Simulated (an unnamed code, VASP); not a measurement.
**GaSb: VASP beside the unnamed code**

INCAR

```
PREC = Accurate
ENCUT = 520
EDIFF = 1E-6
ISMEAR = 0
SIGMA = 0.15
LREAL = F
LASPH = T
NELM = 100
ALGO = Normal
ISIF = 2
LWAVE = F
LCHARG = F
GGA = PE
NBANDS = 16
```

Contents of KPOINTS:

```
Automatic mesh
0
Gamma
  18 18 18
```

The input POSCAR:

```
GaSb
1.0
   -1.7176037283      2.7021849742      3.0022948485
    1.7176037283     -2.7021849742      3.0022948485
    1.7176037283      2.7021849742     -3.0022948485
Ga Sb
1 1
Direct
    0.0000000000      0.0000000000      0.0000000000
    0.5000000000      0.5000000000      0.0000000000
```

Input for the unnamed code:

```yaml
crystal:
  lattice:
    - [-1.7176037283, 2.7021849742, 3.0022948485]
    - [1.7176037283, -2.7021849742, 3.0022948485]
    - [1.7176037283, 2.7021849742, -3.0022948485]
  atoms:
    - { symbol: Ga, position: [0.0, 0.0, 0.0] }
    - { symbol: Sb, position: [0.5, 0.5, 0.0] }
basis:
  ecutwfc: 420
kpoints:
  mp_grid: { grid: [18, 18, 18] }
hamiltonian:
  xc: pbe
  pseudopotentials: { kind: paw, paw: { folder: soft_1 } }
scf:
  occupations: { method: gaussian, width: 0.15 }
output:
  forces: true
  stress: true
  eigenvalues: true
```

Change from the starting cell: volume 27.869 Å^3 an atom, stretch along a over the lengths across it, relative to the relaxed cell 1.0271.

Alike in both runs: task single point; functional PBE; k mesh 18 × 18 × 18; occupations gaussian, width 0.15 eV; no spin polarisation.

|  | VASP | unnamed code |
| --- | --- | --- |
| version | VASP 6.6.1 | unnamed code |
| potentials or method | VASP PAW PBE potentials, release 64 (Ga_d, Sb) | scalar-relativistic, plane waves, PAW |
| plane-wave cutoff (eV) | 520 | 420 |
| valence electrons in the cell | 18 | 28 |

|  | VASP | unnamed code | unnamed code less VASP |
| --- | --- | --- | --- |
| gap on the k mesh at the Fermi level (eV) | none | none | - |
| pressure (GPa) | -5.5 | -5.4 | +0.04 |
| traceless stress, the component that is largest in VASP (GPa) | -0.35 | -0.33 | +0.016 |

A gap of «none» marks a metal or a gap that the smearing closes. VASP's potentials hold 18 valence electrons a cell and the unnamed code's 28, so a difference there can come from the potentials and not from the codes.

Spin-orbit coupling is off throughout.

Cost of the runs:

|  | VASP | unnamed code |
| --- | --- | --- |
| wall time | not given | 16 s |
| run on | 1 core | 2 threads |
| processor | Intel Xeon 8259CL | Intel Xeon Platinum 8488C (Sapphire Rapids) |
| launch command | `mpirun -np 1 vasp_std > vasp.out` | `dft run input.yaml --threads 2 --pin off --max-ram 4096MiB --backend cpu --events-out ev --progress --plain --runs-dir out` |

Each run was timed once on a shared host, so it is rough. A run may also have computed things that aren't shown. The unnamed code was a development build.
